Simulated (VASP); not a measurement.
Write the native input for VASP 6.6.1 that does the following.

```
Task                   : single point
Functional             : PBE
Potentials or basis    : VASP PAW PBE potentials, release 64 (Pb_d)
Cutoff                 : 520 eV
k mesh                 : 11 × 11 × 11
Occupations            : fermi-dirac, width 0.05 eV
Spin                   : no spin polarisation
Dipole correction      : no
Further INCAR settings : ALGO = Normal; EDIFF = 1e-07; NBANDS = 21
```

The structure of Pb lies in POSCAR:

```
Pb
1.0
    0.0000000000      2.9100879934      2.9100879934
    2.9100879934      0.0000000000      2.9100879934
    2.9100879934      2.9100879934      0.0000000000
Pb
2
Direct
    0.0000000000      0.0000000000      0.0000000000
    0.2500000000      0.2500000000      0.2500000000
```

This isn't the form of Pb at room conditions, which is fcc.

These files were run (other wordings do the same):

INCAR

```
SYSTEM = Pb
PREC     = Accurate       ! precision mode
ENCUT    = 520            ! plane-wave cutoff, eV
EDIFF    = 1E-7           ! SCF threshold, eV
ISMEAR   = -1             ! smearing method
SIGMA    = 0.05           ! smearing width, eV
LREAL    = .FALSE.        ! projectors in reciprocal space
LASPH    = .TRUE.         ! aspherical terms in the spheres
NELM     = 80             ! most SCF steps
ALGO     = Normal         ! electronic algorithm
ISIF     = 2              ! what is computed and relaxed
LWAVE    = .FALSE.        ! write WAVECAR
LCHARG   = .FALSE.        ! write CHGCAR
GGA      = PE             ! functional
NBANDS   = 21             ! bands
```

KPOINTS

```
Automatic mesh
0
G
  11 11 11
  0 0 0
```

Potentials or basis: VASP PAW PBE potentials, release 64 (Pb_d).

Launch:

```console
$ cat potpaw_PBE.64/Pb_d/POTCAR > POTCAR
$ mpirun -np 1 vasp_std > vasp.out
```

Results of the run:

The pressure is 59.8 GPa. The band gap on the k mesh is zero (bands 14 and 15 overlap by 1.03 eV).

Caveat: the cell stands under pressure; spin-orbit coupling is left out, which moves the levels of the heavy elements.

It took 65 s on 1 thread of Intel(R) Xeon(R) 6975P-C (Granite Rapids), on a shared host, peak memory 0.19 GiB.
